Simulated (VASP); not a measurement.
# CaS (Fm-3m) in VASP: further runs

CaS is run at these levels: PBEsol; tasks: elastic constants.

Everything below comes from runs of VASP 6.6.1. Logs are shortened: lines on timing, memory, paths and dates and some standing lists are left out, and cuts for length are marked.

### Step 1. The cell of the first run

It takes space group Fm-3m (No. 225, cubic). Conventional cell: a = 5.321 Å, b = 5.321 Å, c = 5.321 Å, α = 90.00°, β = 90.00°, γ = 90.00°. Ca (site symmetry m-3m) has 6 S at 2.66 Å within 3.5 Å. Within 3.5 Å of S (site symmetry m-3m) lie 6 Ca at 2.66 Å.

### Step 2. Elastic constants, PBEsol

INCAR

```
SYSTEM = CaS
ALGO = Normal ; EDIFF = 1E-8
ENCUT = 500 ; GGA = PS
GGA_COMPAT = .False. ; IBRION = 6
ISIF = 3 ; ISMEAR = 0
LASPH = .True. ; LCHARG = .False.
LREAL = .False. ; LWAVE = .False.
NBANDS = 15 ; NELM = 120
NFREE = 2 ; NSW = 1
POTIM = 0.015 ; PREC = Accurate
SIGMA = 0.01
```

KPOINTS

```
k-points
0
Gamma
  8 8 8
  0 0 0
```

POSCAR

```
CaS
1.0
    0.0000000000      2.6605877206      2.6605877206
    2.6605877206      0.0000000000      2.6605877206
    2.6605877206      2.6605877206      0.0000000000
Ca S
1 1
Direct
    0.0000000000      0.0000000000      0.0000000000
    0.5000000000      0.5000000000      0.5000000000
```

Potentials or basis: VASP PAW PBE potentials, release 64 (Ca_sv, S).

The run is started by

```console
$ cat potpaw_PBE.64/Ca_sv/POTCAR potpaw_PBE.64/S/POTCAR > POTCAR
$ mpirun -np 1 vasp_std > vasp.out
```

OUTCAR:

```text
SYSTEM = CaS
   EDIFF = 1E-8
   ENCUT = 500
   GGA = PS
   IBRION = 6
   ISIF = 3
   ISMEAR = 0
   LASPH = .True.
   LREAL = .False.
   NELM = 120
   NFREE = 2
   NSW = 1
   POTIM = 0.015
   PREC = Accurate

 ion  position               nearest neighbor table
   1  0.000  0.000  0.000-   2 2.66   2 2.66   2 2.66   2 2.66   2 2.66   2 2.66
   2  0.500  0.500  0.500-   1 2.66   1 2.66   1 2.66   1 2.66   1 2.66   1 2.66

  LATTYP: Found a face centered cubic cell.
 ALAT       =     5.3211754412

  Lattice vectors:

 A1 = (   0.0000000000,   2.6605877206,   2.6605877206)
 A2 = (   2.6605877206,   0.0000000000,   2.6605877206)
 A3 = (   2.6605877206,   2.6605877206,   0.0000000000)

Analysis of symmetry for initial positions (statically):
=====================================================================
 Subroutine PRICEL returns:
 Original cell was already a primitive cell.

 Routine SETGRP: Setting up the symmetry group for a
 face centered cubic supercell.

 Subroutine GETGRP returns: Found 48 space group operations
 (whereof 48 operations were pure point group operations)
 out of a pool of 48 trial point group operations.

The static configuration has the point symmetry O_h .

Analysis of symmetry for dynamics (positions and initial velocities):
=====================================================================
 Subroutine PRICEL returns:
 Original cell was already a primitive cell.

 Routine SETGRP: Setting up the symmetry group for a
 face centered cubic supercell.

 Subroutine GETGRP returns: Found 48 space group operations
 (whereof 48 operations were pure point group operations)
 out of a pool of 48 trial point group operations.

The dynamic configuration has the point symmetry O_h .

 Subroutine INISYM returns: Found 48 space group operations
[... 764 lines left out ...]
      4     -15.2466      2.00000
      5      -6.5486      2.00000
      6       0.9361      2.00000
      7       2.3081      2.00000
      8       2.6633      2.00000
      9       9.3779      0.00000
     10       9.7767      0.00000
     11      11.3494      0.00000
     12      11.9127      0.00000
     13      12.1650      0.00000
     14      13.1424      0.00000
     15      15.0674      0.00000

 [... further k-points ...]

------------------------ aborting loop because EDIFF is reached ----------------------------------------

  FORCE on cell =-STRESS in cart. coord.  units (eV):
  Direction    XX          YY          ZZ          XY          YZ          ZX
  --------------------------------------------------------------------------------------
  -------------------------------------------------------------------------------------
  Total        3.6182245      3.6091002      3.6091002      0.0000000      0.0000000      0.0000000
  in kB      153.9016780    153.5135732    153.5135732      0.0000000      0.0000000      0.0000000
  external PRESSURE =     153.6429415 kB  Pullay stress =       0.0000000 kB
[... 17 lines left out ...]
  FREE ENERGIE OF THE ION-ELECTRON SYSTEM (eV)
  ---------------------------------------------------
  free  energy   TOTEN  =       -10.6161836574 eV

  energy  without entropy=      -10.6161836574  energy(sigma->0) =      -10.61618366

 INTERNAL STRAIN TENSORS FROM STRAINED CELLS
 ============================================

 INTERNAL STRAIN TENSOR FOR ION    1 for displacements in x,y,z  (eV/Angst):
          X           Y           Z          XY          YZ          ZX
  --------------------------------------------------------------------------------
  x     0.00000     0.00000     0.00000     0.00000    -0.00000    -0.00000
  y     0.00000    -0.00000     0.00000     0.00000     0.00000    -0.00000
  z    -0.00000     0.00000     0.00000     0.00000    -0.00000     0.00000

 INTERNAL STRAIN TENSORS FROM DISPLACED ATOMS
 ============================================

 INTERNAL STRAIN TENSOR FOR ION    1 for displacements in x,y,z  (eV/Angst):
          X           Y           Z          XY          YZ          ZX
  --------------------------------------------------------------------------------
  x     0.00000     0.00000     0.00000     0.00000     0.00000     0.00000
  y     0.00000     0.00000     0.00000     0.00000     0.00000     0.00000
  z     0.00000     0.00000     0.00000     0.00000     0.00000     0.00000

 INTERNAL STRAIN TENSOR FOR ION    2 for displacements in x,y,z  (eV/Angst):
          X           Y           Z          XY          YZ          ZX
  --------------------------------------------------------------------------------
  x     0.00000     0.00000     0.00000     0.00000     0.00000     0.00000
  y     0.00000     0.00000     0.00000     0.00000     0.00000     0.00000
  z     0.00000     0.00000     0.00000     0.00000     0.00000     0.00000

 Eigenvectors and eigenvalues of the dynamical matrix
 ----------------------------------------------------

   1 f  =    9.563241 THz    60.087616 2PiTHz  318.995384 cm-1    39.550369 meV
             X         Y         Z           dx          dy          dz
      0.000000  0.000000  0.000000     0.000000    0.666771    0.000000
      2.660588  2.660588  2.660588     0.000000   -0.745262    0.000000
[... 21 lines left out ...]
   6 f/i=    0.001077 THz     0.006767 2PiTHz    0.035924 cm-1     0.004454 meV
             X         Y         Z           dx          dy          dz
      0.000000  0.000000  0.000000     0.000000    0.000000    0.745262
      2.660588  2.660588  2.660588     0.000000    0.000000    0.666771

--------------------------------------------------------------------------------------------------------

 ELASTIC MODULI CONTR FROM IONIC RELAXATION (kBar)
 Direction    XX          YY          ZZ          XY          YZ          ZX
 --------------------------------------------------------------------------------
 XX           0.0000      0.0000      0.0000      0.0000      0.0000      0.0000
 YY           0.0000      0.0000      0.0000      0.0000      0.0000      0.0000
 ZZ           0.0000      0.0000      0.0000      0.0000      0.0000      0.0000
 XY           0.0000      0.0000      0.0000      0.0000      0.0000      0.0000
 YZ           0.0000      0.0000      0.0000      0.0000      0.0000      0.0000
 ZX           0.0000      0.0000      0.0000      0.0000      0.0000      0.0000
 --------------------------------------------------------------------------------

 TOTAL ELASTIC MODULI (kBar)
 Direction    XX          YY          ZZ          XY          YZ          ZX
 --------------------------------------------------------------------------------
 XX        2717.6793    213.2697    213.2697      0.0000     -0.0000     -0.0000
 YY         213.2697   2717.6793    213.2697      0.0000     -0.0000      0.0000
 ZZ         213.2697    213.2697   2717.6793      0.0000     -0.0000      0.0000
 XY           0.0000      0.0000      0.0000    331.6009      0.0000     -0.0000
 YZ          -0.0000     -0.0000     -0.0000      0.0000    331.6009      0.0000
 ZX          -0.0000      0.0000      0.0000     -0.0000      0.0000    331.6009
 --------------------------------------------------------------------------------
```

It took 4.5 min on 1 thread of Intel Xeon 6975P-C (Granite Rapids), shared host; peak memory 0.28 GiB.

What came out:

| Quantity | Value |
| --- | --- |
| Elastic constants C11, C12, C44 | 287, 37, 33 GPa |
| Voigt bulk modulus | 120 GPa |
| Highest phonon frequency at Γ, LO-TO splitting left out | 319 cm⁻¹ |

Phonon frequencies in cm⁻¹ (negative: imaginary):
```tsv
q point	frequencies
(0.000, 0.000, 0.000)	0 0 0 319 319 319
```

Elastic tensor in Voigt notation (GPa, in the Cartesian axes of the cell as first typed):
```
287  37  37   0   0   0
 37 287  37   0   0   0
 37  37 287   0   0   0
  0   0   0  33   0   0
  0   0   0   0  33   0
  0   0   0   0   0  33
```

Clamped-ion elastic tensor (GPa):
```
287  37  37   0   0   0
 37 287  37   0   0   0
 37  37 287   0   0   0
  0   0   0  33   0   0
  0   0   0   0  33   0
  0   0   0   0   0  33
```

Note on the elastic constants: the cell is under a pressure of 15.4 GPa, the mean of the first three numbers on the first "in kB" line of OUTCAR. That line isn't among those quoted here. By convention, VASP's IBRION = 6 tables give the curvature of the energy in logarithmic strain, while the moduli and stability follow from the slopes of stress against strain. In a stressed cell the two differ by the pressure in the nine constants of the upper-left block (C11, C12, …, C33). So 15.4 GPa was added to those nine, and the others, such as C44, are unchanged. That makes C11 287 GPa in place of 272, and the Voigt bulk modulus 120 GPa in place of 105. The table in the OUTCAR excerpt is as VASP printed it.

Caveat: the cell is under stress, which shifts elastic constants; the PAW data sets were made with another functional, which shifts forces and pressure a little.

### Step 3. Elastic constants, PBEsol

This run uses another cell than the first one, of 19.72 Å³/atom.

INCAR

```
PREC     = Accurate       # precision mode
ENCUT    = 500            # plane-wave cutoff, eV
EDIFF    = 1E-8           # SCF threshold, eV
ISMEAR   = 0              # smearing method
SIGMA    = 0.01           # smearing width, eV
LREAL    = F              # projectors in reciprocal space
LASPH    = T              # aspherical terms in the spheres
NELM     = 120            # most SCF steps
ALGO     = Normal         # electronic algorithm
ISIF     = 3              # what is computed and relaxed
LWAVE    = F              # write WAVECAR
LCHARG   = T              # write CHGCAR
GGA      = PS             # functional
NBANDS   = 15             # bands
IBRION   = 6              # ionic algorithm
NFREE    = 2            
POTIM    = 0.015          # step
NSW      = 1              # ionic steps
GGA_COMPAT= F
```

KPOINTS

```
regular mesh
0
Gamma
  8 8 8
```

POSCAR

```
CaS
1.0
    0.0000000000      2.7014847098      2.7014847098
    2.7014847098      0.0000000000      2.7014847098
    2.7014847098      2.7014847098      0.0000000000
Ca S
1 1
Direct
    0.0000000000      0.0000000000      0.0000000000
    0.5000000000      0.5000000000      0.5000000000
```

Potentials or basis: VASP PAW PBE potentials, release 64 (Ca_sv, S).

The run is started by

```console
$ cat potpaw_PBE.64/Ca_sv/POTCAR potpaw_PBE.64/S/POTCAR > POTCAR
$ mpirun -np 1 vasp_std > vasp.out
```

Run time: 4.8 min. Hardware: 1 thread of Intel Xeon 6975P-C (Granite Rapids), shared host; peak memory 0.28 GiB.

It converged, with:

| Item | Value |
| --- | --- |
| Elastic constants C11, C12, C44 | 241, 33, 34 GPa |
| Voigt bulk modulus | 102 GPa |
| Highest phonon frequency at Γ, LO-TO splitting left out | 295 cm⁻¹ |

Phonon frequencies in cm⁻¹ (negative: imaginary):
| q point | frequencies |
| --- | --- |
| (0.000, 0.000, 0.000) | 0 0 0 295 295 295 |

Elastic tensor in Voigt notation (GPa, in the Cartesian axes of the cell as first typed):
```
241  33  33   0   0   0
 33 241  33   0   0   0
 33  33 241   0   0   0
  0   0   0  34   0   0
  0   0   0   0  34   0
  0   0   0   0   0  34
```

Clamped-ion elastic tensor (GPa):
```
241  33  33   0   0   0
 33 241  33   0   0   0
 33  33 241   0   0   0
  0   0   0  34   0   0
  0   0   0   0  34   0
  0   0   0   0   0  34
```

Note on the elastic constants: here the cell is under a pressure of 10.3 GPa, so 10.3 GPa was added to the nine constants of the upper-left block (C11, C12, …, C33). That makes C11 241 GPa in place of 230, and the Voigt bulk modulus 102 GPa in place of 92.

Caveat: the cell is under stress, which shifts elastic constants; the PAW data sets were made with another functional, which shifts forces and pressure a little.

### Step 4. Elastic constants, PBEsol

This run uses another cell than the first one, of 20.36 Å³/atom.

INCAR

```
SYSTEM = CaS
  PREC = Accurate
  ENCUT = 500
  EDIFF = 1E-8
  ISMEAR = 0
  SIGMA = 0.01
  LREAL = .FALSE.
  LASPH = .TRUE.
  NELM = 120
  ALGO = Normal
  ISIF = 3
  LWAVE = .FALSE.
  LCHARG = .FALSE.
  GGA = PS
  IBRION = 6
  NFREE = 2
  POTIM = 0.015
  NSW = 1
  GGA_COMPAT = .FALSE.
```

KPOINTS

```
regular mesh
0
G
  8 8 8
  0 0 0
```

POSCAR

```
CaS
1.0
    0.0000000000      2.7305359021      2.7305359021
    2.7305359021      0.0000000000      2.7305359021
    2.7305359021      2.7305359021      0.0000000000
Ca S
1 1
Direct
    0.0000000000      0.0000000000      0.0000000000
    0.5000000000      0.5000000000      0.5000000000
```

The run is started by

```console
$ cat potpaw_PBE.64/Ca_sv/POTCAR potpaw_PBE.64/S/POTCAR > POTCAR
$ mpirun -np 1 vasp_std > vasp.out
```

Run time: 4.1 min. Hardware: 1 thread of Intel Xeon 6975P-C (Granite Rapids), shared host; peak memory 0.27 GiB.

Results (log left out):

| Property | Result |
| --- | --- |
| Elastic constants C11, C12, C44 | 212, 30, 34 GPa |
| Voigt bulk modulus | 90 GPa |
| Highest phonon frequency at Γ, LO-TO splitting left out | 279 cm⁻¹ |

Phonon frequencies in cm⁻¹ (negative: imaginary):
```tsv
q point	frequencies
(0.000, 0.000, 0.000)	0 0 0 279 279 279
```

Elastic tensor in Voigt notation (GPa, in the Cartesian axes of the cell as first typed):
```
212  30  30   0   0   0
 30 212  30   0   0   0
 30  30 212   0   0   0
  0   0   0  34   0   0
  0   0   0   0  34   0
  0   0   0   0   0  34
```

Clamped-ion elastic tensor (GPa):
```
212  30  30   0   0   0
 30 212  30   0   0   0
 30  30 212   0   0   0
  0   0   0  34   0   0
  0   0   0   0  34   0
  0   0   0   0   0  34
```

Note on the elastic constants: here the cell is under a pressure of 7.2 GPa, so 7.2 GPa was added to the nine constants of the upper-left block (C11, C12, …, C33). That makes C11 212 GPa in place of 204, and the Voigt bulk modulus 90 GPa in place of 83.

Caveat: the cell is under stress, which shifts elastic constants; the PAW data sets were made with another functional, which shifts forces and pressure a little.

### Step 5. Elastic constants, PBEsol

This run uses another cell than the first one, of 21.10 Å³/atom.

Changes to INCAR since step 4:

```diff
@@ -12,3 +12,3 @@
   LWAVE = .FALSE.
-  LCHARG = .FALSE.
+  LCHARG = .TRUE.
   GGA = PS
```

KPOINTS

```
Automatic mesh
0
G
  8 8 8
  0 0 0
```

POSCAR

```
CaS
1.0
    0.0000000000      2.7632396212      2.7632396212
    2.7632396212      0.0000000000      2.7632396212
    2.7632396212      2.7632396212      0.0000000000
Ca S
1 1
Direct
    0.0000000000      0.0000000000      0.0000000000
    0.5000000000      0.5000000000      0.5000000000
```

The run is started by

```console
$ cat potpaw_PBE.64/Ca_sv/POTCAR potpaw_PBE.64/S/POTCAR > POTCAR
$ mpirun -np 1 vasp_std > vasp.out
```

It took 4.1 min on 1 thread of Intel Xeon 6975P-C (Granite Rapids), shared host; peak memory 0.28 GiB.

The run converged. Its results:

```yaml
Elastic_constants_C11_C12_C44: 182, 27, 34 GPa
Voigt_bulk_modulus: 79 GPa
Highest_phonon_frequency_at_Γ_LO-TO_splitting_left_out: 261 cm⁻¹
```

Phonon frequencies in cm⁻¹ (negative: imaginary):
```
              q point        frequencies
(0.000, 0.000, 0.000)  0 0 0 261 261 261
```

Elastic tensor in Voigt notation (GPa, in the Cartesian axes of the cell as first typed):
```
182  27  27   0   0   0
 27 182  27   0   0   0
 27  27 182   0   0   0
  0   0   0  34   0   0
  0   0   0   0  34   0
  0   0   0   0   0  34
```

Clamped-ion elastic tensor (GPa):
```
182  27  27   0   0   0
 27 182  27   0   0   0
 27  27 182   0   0   0
  0   0   0  34   0   0
  0   0   0   0  34   0
  0   0   0   0   0  34
```

Note on the elastic constants: here the cell is under a pressure of 4.2 GPa, so 4.2 GPa was added to the nine constants of the upper-left block (C11, C12, …, C33). That makes C11 182 GPa in place of 178, and the Voigt bulk modulus 79 GPa in place of 75.

Caveat: the cell is under stress, which shifts elastic constants; the PAW data sets were made with another functional, which shifts forces and pressure a little.

### Step 6. Elastic constants, PBEsol

This run uses another cell than the first one, of 21.67 Å³/atom.

INCAR

```
SYSTEM = CaS
ALGO = Normal
EDIFF = 1E-8
ENCUT = 500
GGA = PS
GGA_COMPAT = .False.
IBRION = 6
ISIF = 3
ISMEAR = 0
LASPH = .True.
LCHARG = .False.
LREAL = .False.
LWAVE = .False.
NELM = 120
NFREE = 2
NSW = 1
POTIM = 0.015
PREC = Accurate
SIGMA = 0.01
```

KPOINTS

```
k-points
0
Gamma
  8 8 8
  0 0 0
```

POSCAR

```
CaS
1.0
    0.0000000000      2.7881201054      2.7881201054
    2.7881201054      0.0000000000      2.7881201054
    2.7881201054      2.7881201054      0.0000000000
Ca S
1 1
Direct
    0.0000000000      0.0000000000      0.0000000000
    0.5000000000      0.5000000000      0.5000000000
```

Potentials or basis: VASP PAW PBE potentials, release 64 (Ca_sv, S).

The run is started by

```console
$ cat potpaw_PBE.64/Ca_sv/POTCAR potpaw_PBE.64/S/POTCAR > POTCAR
$ mpirun -np 1 vasp_std > vasp.out
```

Wall time 6.3 min (1 thread of Intel Xeon 6975P-C (Granite Rapids), shared host); peak memory 0.28 GiB.

Results (log left out):

```yaml
Elastic_constants_C11_C12_C44: 162, 25, 34 GPa
Voigt_bulk_modulus: 71 GPa
Highest_phonon_frequency_at_Γ_LO-TO_splitting_left_out: 247 cm⁻¹
```

Phonon frequencies in cm⁻¹ (negative: imaginary):
```tsv
q point	frequencies
(0.000, 0.000, 0.000)	0 0 0 247 247 247
```

Elastic tensor in Voigt notation (GPa, in the Cartesian axes of the cell as first typed):
```
162  25  25   0   0   0
 25 162  25   0   0   0
 25  25 162   0   0   0
  0   0   0  34   0   0
  0   0   0   0  34   0
  0   0   0   0   0  34
```

Clamped-ion elastic tensor (GPa):
```
162  25  25   0   0   0
 25 162  25   0   0   0
 25  25 162   0   0   0
  0   0   0  34   0   0
  0   0   0   0  34   0
  0   0   0   0   0  34
```

Note on the elastic constants: here the cell is under a pressure of 2.2 GPa, so 2.2 GPa was added to the nine constants of the upper-left block (C11, C12, …, C33). That makes C11 162 GPa in place of 160, and the Voigt bulk modulus 71 GPa in place of 69.

Caveat: the cell is under stress, which shifts elastic constants; the PAW data sets were made with another functional, which shifts forces and pressure a little.
